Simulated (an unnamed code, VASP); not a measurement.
**Mo18S35 in VASP and in the unnamed code**

```
Mo S
1.0
     9.36699    0.00000    0.00000
    -4.68349    8.11205    0.00000
     0.00000    0.00000   12.08270
Mo S
18 35
Direct
  0.22422 0.11521 0.25102
  0.11120 0.22243 0.74931
  0.22789 0.44721 0.24831
  0.11119 0.55559 0.74933
  0.22429 0.77555 0.25102
  0.11093 0.88890 0.74912
  0.55576 0.11121 0.25311
  0.44422 0.22245 0.74935
  0.55272 0.44726 0.24819
  0.44425 0.55555 0.75017
  0.55270 0.77220 0.24811
  0.44425 0.88858 0.74929
  0.88875 0.11121 0.25313
  0.77761 0.22225 0.74904
  0.88873 0.44413 0.25308
  0.77734 0.55564 0.74933
  0.88447 0.77553 0.25102
  0.77733 0.88861 0.74930
  0.22215 0.11128 0.62018
  0.11705 0.22761 0.38055
  0.22196 0.11097 0.87859
  0.11032 0.22419 0.12170
  0.22356 0.44519 0.61993
  0.11703 0.55596 0.38052
  0.22167 0.44423 0.87886
  0.11030 0.55265 0.12168
  0.22213 0.77767 0.62019
  0.11102 0.88874 0.37846
  0.22202 0.77785 0.87857
  0.11095 0.88870 0.12333
  0.55496 0.11090 0.62021
  0.44391 0.22770 0.38048
  0.55542 0.11107 0.87835
  0.44710 0.22408 0.12165
  0.55461 0.44519 0.61993
  0.55553 0.44429 0.87889
  0.44437 0.55554 0.11903
  0.55458 0.77619 0.61988
  0.44395 0.88291 0.38049
  0.55553 0.77810 0.87888
  0.44715 0.88982 0.12157
  0.88891 0.11089 0.62019
  0.77775 0.22219 0.38324
  0.88868 0.11112 0.87835
  0.77777 0.22216 0.12417
  0.88892 0.44494 0.62021
  0.77216 0.55593 0.38050
  0.88869 0.44447 0.87837
  0.77580 0.55266 0.12156
  0.88852 0.77771 0.62018
  0.77212 0.88285 0.38046
  0.88881 0.77789 0.87858
  0.77589 0.88983 0.12157
```

Alike in both runs: functional PBE; k mesh 1 × 1 × 1; occupations fermi-dirac, width 0.01 eV; no spin polarisation.

The unnamed code relaxed the structure, and its values are those at the end. VASP's run is a single point on that final structure, the one shown.

```csv
,VASP,unnamed code
version,VASP 6.6.1,unnamed code
potentials or method,"VASP PAW PBE potentials, release 64 (Mo_sv, S)",plane-wave PAW DFT
plane-wave cutoff (eV),400,420
valence electrons in the cell,462,462
```

```csv
,VASP,unnamed code,unnamed code less VASP
rms of the force components (eV/Å),0.007,0.004,-0.0032
```

Time and hardware:

- unnamed code: 6.9 s of wall time on 1 NVIDIA H100 GPU, with 2 threads of an AMD EPYC 7R13 (Zen 3).

Each time is that of a single run on a shared host, so it is rough. The unnamed code's time covers its whole relaxation, of 5 steps. The unnamed code was a development build. These times show the scale of the cost.
